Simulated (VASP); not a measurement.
# Si8BO16 (a cell with a defect) in VASP: notebook, part 2 of 2

VASP 6.6.1. Earlier steps stand in the parts before.

## (4) Single point, PBE, collinear spin

Input file INCAR:

```
PREC = Accurate
ENCUT = 520
EDIFF = 1E-6
ISMEAR = -1
SIGMA = 0.02
LREAL = False
LASPH = True
NELM = 200
ALGO = Normal
ISIF = 2
LWAVE = False
LCHARG = False
ISPIN = 2
MAGMOM = 0 0 0 0 0 0 0 0 0 0 0 0 0 0 0 0 0 0 0 0 0 0 0 0 1
LORBIT = 11
GGA = PE
NBANDS = 88
GGA_COMPAT = False
```

Input file KPOINTS:

```
regular mesh
0
Gamma
  1 1 1
```

Input file POSCAR:

```
Si8BO16
1.0
   -3.0730090000      3.5375600000      6.0459070000
    3.3790160000     -3.2603180000      6.0459070000
    3.2383750000      6.7978770000      0.0000000000
Si O B
8 16 1
Direct
    0.3175263199      0.4842392382      0.1083287468
    0.3155619577      0.1094197696      0.0194213407
    0.6718633617      0.1616592181      0.0523698067
    0.8972641472      0.2180689203      0.2991446108
    0.8851563476      1.0391041479      0.6478075829
    0.7516726562      0.5803690043      0.5582184540
    0.1352364054      0.6577794316      0.5464887380
    0.3846786385      0.6820430296      0.8074069892
    0.2784134755      0.6651670328      0.0103931971
    0.5290848048      0.0273246802      0.0483118339
    0.5402945464      0.3751181452      0.0625312970
    0.7415546191      0.1453759937      0.2221102280
    0.1314246400      0.1403790778      0.1905974298
    0.8197915978      0.4518621011      0.3434678469
    0.2506720504      0.3169516329     -0.0098713620
    0.2347321620      0.5240952563      0.3314031852
    0.8793708044      0.1964810074      0.5314399749
   -0.0681174982      0.6232699344      0.6220512555
    0.0777183127      0.8758524253      0.5409224429
    0.2727216645      0.6139112261      0.6640862389
    0.6045813116      0.5392172946      0.7226340204
    0.3502073787      0.9189818430      0.8125174124
    0.7293665374      0.9638947053      0.5669307299
    0.8439463588      0.1088800740      0.8693703614
    0.6358686888     -0.1671548961      0.5147486847
```

Potentials or basis: VASP PAW PBE potentials, release 64 (Si, O, B).

Run with:

```sh
cat potpaw_PBE.64/Si/POTCAR potpaw_PBE.64/O/POTCAR potpaw_PBE.64/B/POTCAR > POTCAR
mpirun -np 1 vasp_gam > vasp.out
```

OUTCAR:

```text
PREC = Accurate
   ENCUT = 520
   EDIFF = 1E-6
   ISMEAR = -1
   LREAL = False
   LASPH = True
   NELM = 200
   ISIF = 2
   ISPIN = 2
   LORBIT = 11
   GGA = PE

 ion  position               nearest neighbor table
   1  0.318  0.484  0.108-  16 1.58  11 1.62  15 1.67   9 1.69   2 2.82   8 2.97   3 3.05   7 3.12

   2  0.316  0.109  0.019-  13 1.59  15 1.62  10 1.68  22 1.83   1 2.82   3 2.91
   3  0.672  0.162  0.052-  12 1.52  24 1.56  11 1.67  10 1.68   4 2.87   2 2.91   5 2.92   1 3.05

   4  0.897  0.218  0.299-  12 1.62  13 1.67  14 1.68  17 1.76   6 2.83   3 2.87
   5  0.885  0.039  0.648-  24 1.57  19 1.58  17 1.62  23 1.64   7 2.90   3 2.92
   6  0.752  0.580  0.558-  21 1.60  14 1.60  18 1.65  25 2.04   8 2.79   4 2.83   7 3.12
   7  0.135  0.658  0.546-  20 1.55  16 1.62  18 1.63  19 1.63   5 2.90   8 3.07   1 3.12   6 3.12

   8  0.385  0.682  0.807-   9 1.59  20 1.62  21 1.65  22 1.76   6 2.79   1 2.97   7 3.07
   9  0.278  0.665  0.010-   8 1.59   1 1.69
  10  0.529  0.027  0.048-   3 1.68   2 1.68
  11  0.540  0.375  0.063-   1 1.62   3 1.67
  12  0.742  0.145  0.222-   3 1.52   4 1.62
  13  0.131  0.140  0.191-   2 1.59   4 1.67
[... 419 lines left out ...]

 VOLUME and BASIS-vectors are now :
 -----------------------------------------------------------------------------
  energy-cutoff  :      520.00
  volume of cell :      398.27
      direct lattice vectors                 reciprocal lattice vectors
    -3.073009000  3.537560000  6.045907000    -0.103194909  0.049160027  0.084184982
     3.379016000 -3.260318000  6.045907000     0.103194909 -0.049160027  0.081216173
     3.238375000  6.797877000  0.000000000     0.103194925  0.097944717 -0.004857233

 POSITION                                       TOTAL-FORCE (eV/Angst)
 -----------------------------------------------------------------------------------
      1.01130      0.28090      4.84740        -1.278621     -1.575428      0.222592
     -0.53710      0.89160      2.56940        -3.799212     -0.628261     -1.566883
     -1.34880      2.20570      5.03940         2.598595     -4.542674     -3.026079
     -1.05170      4.49670      6.74320         1.530794      3.842884      1.888698
     -0.49012      7.40752      5.58799        -1.149494     -3.619492     -0.625375
      1.45890      4.56160      8.05340         1.116388     -1.350092      2.991372
[... 17 lines left out ...]
      0.58980      8.54040      5.76070        -1.496884      0.225234      1.095030
      2.52712      3.03328      8.87971         0.818898      0.910607      2.397888
 -----------------------------------------------------------------------------------
    total drift:                                0.000273      0.000733     -0.001251

  FREE ENERGIE OF THE ION-ELECTRON SYSTEM (eV)
  ---------------------------------------------------
  free  energy   TOTEN  =      -188.3076406482 eV

  energy  without entropy=     -188.3076406482  energy(sigma->0) =     -188.30764065

 total charge

# of ion       s       p       d       tot
------------------------------------------
    1        0.641   0.973   0.000   1.614
    2        0.644   0.928   0.000   1.572
    3        0.669   1.063   0.000   1.732
    4        0.629   0.898   0.000   1.526
    5        0.661   1.038   0.000   1.699
    6        0.688   0.997   0.000   1.685
[... 17 lines left out ...]
   24        1.561   3.750   0.000   5.311
   25        0.733   0.992   0.000   1.725
--------------------------------------------------
tot         30.844  67.515   0.000  98.359

 magnetization (x)

# of ion       s       p       d       tot
------------------------------------------
    1        0.000   0.000   0.000   0.000
    2        0.000   0.000   0.000   0.000
    3        0.000   0.000   0.000   0.000
    4       -0.001  -0.000   0.000  -0.001
    5        0.005   0.007   0.000   0.012
    6        0.023   0.037   0.000   0.060
[... 17 lines left out ...]
   24        0.001   0.002   0.000   0.002
   25        0.085   0.272   0.000   0.357
--------------------------------------------------
tot          0.125   0.383   0.000   0.508
```

OSZICAR:

```text
N       E                     dE             d eps       ncg     rms          rms(c)
DAV:   1     0.116658748194E+04    0.11666E+04   -0.75462E+04   360   0.142E+03
DAV:   2    -0.104504937661E+03   -0.12711E+04   -0.12113E+04   440   0.344E+02
DAV:   3    -0.211559203175E+03   -0.10705E+03   -0.10632E+03   432   0.109E+02
DAV:   4    -0.213651969289E+03   -0.20928E+01   -0.20845E+01   432   0.163E+01
DAV:   5    -0.213694874310E+03   -0.42905E-01   -0.42849E-01   424   0.227E+00    0.405E+01
DAV:   6    -0.188058321395E+03    0.25637E+02   -0.10251E+02   408   0.332E+01    0.196E+01
DAV:   7    -0.188234436634E+03   -0.17612E+00   -0.38256E+00   400   0.644E+00    0.730E+00
DAV:   8    -0.188212179690E+03    0.22257E-01   -0.41676E-01   416   0.248E+00    0.303E+00
DAV:   9    -0.188256397449E+03   -0.44218E-01   -0.21887E-01   400   0.170E+00    0.913E-01
DAV:  10    -0.188291063524E+03   -0.34666E-01   -0.49513E-02   400   0.616E-01    0.428E-01
DAV:  11    -0.188306900428E+03   -0.15837E-01   -0.26757E-02   384   0.441E-01    0.196E-01
DAV:  12    -0.188307669483E+03   -0.76906E-03   -0.21832E-03   400   0.177E-01    0.762E-02
DAV:  13    -0.188307693389E+03   -0.23906E-04   -0.40957E-04   392   0.102E-01    0.393E-02
DAV:  14    -0.188307677486E+03    0.15903E-04   -0.17927E-04   384   0.554E-02    0.265E-02
DAV:  15    -0.188307654411E+03    0.23074E-04   -0.38520E-05   400   0.273E-02    0.157E-02
DAV:  16    -0.188307643175E+03    0.11237E-04   -0.17592E-05   384   0.180E-02    0.818E-03
DAV:  17    -0.188307640772E+03    0.24024E-05   -0.29344E-06   336   0.821E-03    0.455E-03
DAV:  18    -0.188307640648E+03    0.12402E-06   -0.17275E-06   272   0.604E-03
   1 F= -.18830764E+03 E0= -.18830764E+03  d E =-.320526E-10  mag=     1.0000
```

Run time: 2.7 min. Hardware: 1 thread of Intel Xeon 8481C, shared host; peak memory 0.62 GiB.

Results:

```yaml
Free_energy: -188.3076 eV
Pressure: 2.9 GPa
Largest_force: 6.045 eV/Å
Net_moment: 1.00 μB per cell
Site_moments: Si +0.00, -0.00, +0.01, +0.06 (each value once); O +0.00, +0.01, +0.04 (each value once); B +0.36 μB
Valence_electrons_inside_the_program's_atomic_spheres: Si 1.61, 1.57, 1.73, 1.53, 1.70, 1.69, 1.59 (each value once); O 5.21, 5.15, 5.23, 5.30, 5.22, 5.20, 5.27, 5.18, 5.26, 5.29, 5.04, 5.19, 5.31 (each value once); B 1.73
```

Forces on the atoms (eV/Å):
```
Si  -1.279 -1.575  0.223
Si  -3.799 -0.628 -1.567
Si   2.599 -4.543 -3.026
Si   1.531  3.843  1.889
Si  -1.149 -3.619 -0.625
Si   1.116 -1.350  2.991
Si   0.656 -2.307 -1.207
Si   0.818 -2.161  1.853
O    0.473  2.779 -1.066
O    1.036 -0.962  0.583
O   -0.964  1.015  0.755
O    0.204  4.479  1.374
O    1.500  0.550 -3.011
O   -2.424  0.303 -1.341
O    0.000 -0.679  1.312
O    0.521 -0.299 -0.135
O   -0.801 -2.511  1.815
O   -0.304  1.046 -0.621
O   -1.620  1.338  0.943
O   -0.385  1.789  0.536
O    1.413  0.738 -1.137
O    1.078  2.141 -0.270
O    0.458 -0.524 -3.758
O   -1.497  0.225  1.095
B    0.819  0.911  2.398
```

Caveat: the k points lie up to 0.89 Å⁻¹ apart, too coarse for converged energies, forces and pressures; the atoms stand as in a frame of molecular dynamics.

## (5) Overview

| cell | pressure (GPa) | moment (μB) | largest force (eV/Å) |
| --- | --- | --- | --- |
| as given, atomic positions A | 3.2 | 1.00 | 5.37 |
| as given, atomic positions B | 2.1 | 1.00 | 0.09 |
| as given, atomic positions C | 2.9 | 1.00 | 6.05 |

Alike in all rows: task single point; level PBE; potentials or basis VASP PAW PBE potentials, release 64 (Si, O, B); spin collinear; k mesh 1 × 1 × 1; cutoff (eV) 520; smearing fermi-dirac 0.02 eV.

Caveats: all runs use coarse meshes; the atoms stand as in a frame of molecular dynamics (at least some runs).

Total energies depend on the potentials used, so only differences within one code and one set of settings carry meaning.
